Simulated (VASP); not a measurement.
A run of VASP 6.6.1 is set up as follows.

The input INCAR:

```
PREC     = Accurate       # precision mode
ENCUT    = 500            # plane-wave cutoff, eV
EDIFF    = 1E-7           # SCF threshold, eV
ISMEAR   = 0              # smearing method
SIGMA    = 0.15           # smearing width, eV
LREAL    = False          # projectors in reciprocal space
LASPH    = True           # aspherical terms in the spheres
NELM     = 120            # most SCF steps
ALGO     = Normal         # electronic algorithm
ISIF     = 3              # what is computed and relaxed
LWAVE    = False          # write WAVECAR
LCHARG   = False          # write CHGCAR
GGA      = PE             # functional
IBRION   = 2              # ionic algorithm
NSW      = 36             # ionic steps
EDIFFG   = -0.08          # ionic threshold
GGA_COMPAT= False        
NELMIN   = 4
```

The input KPOINTS:

```
regular mesh
0
Gamma
  5 5 5
```

POSCAR

```
GaH
1.0
    0.0000000000      2.2259177300      2.2259177300
    2.2259177300      0.0000000000      2.2259177300
    2.2259177300      2.2259177300      0.0000000000
Ga H
1 1
Direct
    0.2500000000      0.2500000000      0.2500000000
    0.0000000000      0.0000000000      0.0000000000
```

Potentials or basis: VASP PAW PBE potentials, release 64 (Ga_d, H).

Launch:

```bash
$ cat potpaw_PBE.64/Ga_d/POTCAR potpaw_PBE.64/H/POTCAR > POTCAR
$ mpirun -np 1 vasp_std > vasp.out
```

(1) Predict the space group after relaxing (to 0.1 Å).

(2) Estimate the relaxed cell.

(3) What does it give for the band gap on the k mesh?

Answers

(1) F-43m (No. 216).

(2) a = 3.315 Å, b = 3.315 Å, c = 3.315 Å, α = 60.00°, β = 60.00°, γ = 60.00°.

(3) zero (bands 7 and 8 overlap by 4.83 eV).

Caveat: the k points lie up to 0.46 Å⁻¹ apart in the final cell, too coarse for converged energies and pressures of a metal.

Run time: the PBE cell relaxation behind this (2 atoms in its input) took 21 s of wall time on one MPI rank of Intel Xeon 8259CL. The host was shared, so the time is rough.
